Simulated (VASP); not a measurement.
Input of a VASP 6.6.1 run:

The input INCAR:

```
PREC = Accurate
ENCUT = 520
EDIFF = 1E-6
ISMEAR = 0
SIGMA = 0.1
LREAL = False
LASPH = True
NELM = 100
ALGO = Normal
ISIF = 2
LWAVE = False
LCHARG = True
GGA = PE
LELF = True
LVHAR = True
NBANDS = 20
```

File KPOINTS:

```
Automatic mesh
0
Gamma
  8 12 8
```

POSCAR

```
B2P
1.0
    5.3168213952      0.0000000000     -0.0028369773
    0.0000000000      3.1700137557      0.0000000000
   -2.3510574581      0.0000000000      4.7636275001
B P
4 2
Direct
    0.6968179127      0.0000000000      0.0519336380
    0.1002188827      0.5000000000      0.9386841358
    0.0427572233      0.0000000000      0.0227389557
    0.0089938903      0.0000000000      0.3460415991
    0.4883719329      0.5000000000      0.9564061739
    0.0863476077      0.5000000000      0.5559085968
```

Potentials or basis: VASP PAW PBE potentials, release 64 (B, P).

Launch:

```console
$ cat potpaw_PBE.64/B/POTCAR potpaw_PBE.64/P/POTCAR > POTCAR
$ mpirun -np 1 vasp_std > vasp.out
```

Q: Predict the largest force.

A: 0.042 eV/Å.

Q: What does it give for the band gap on the k mesh?

A: Zero (bands 11 and 12 overlap by 3.15 eV).

Stress tensor (GPa, compression positive):
```
-0.14  0.00 -0.08
 0.00 -0.12  0.00
-0.08  0.00 -0.24
```

The PBE single point behind this (6 atoms in its input) took 4.1 min of wall time on one MPI rank of Intel Xeon Platinum 8259CL (Skylake/Cascade Lake). The host was shared, so the time is rough.
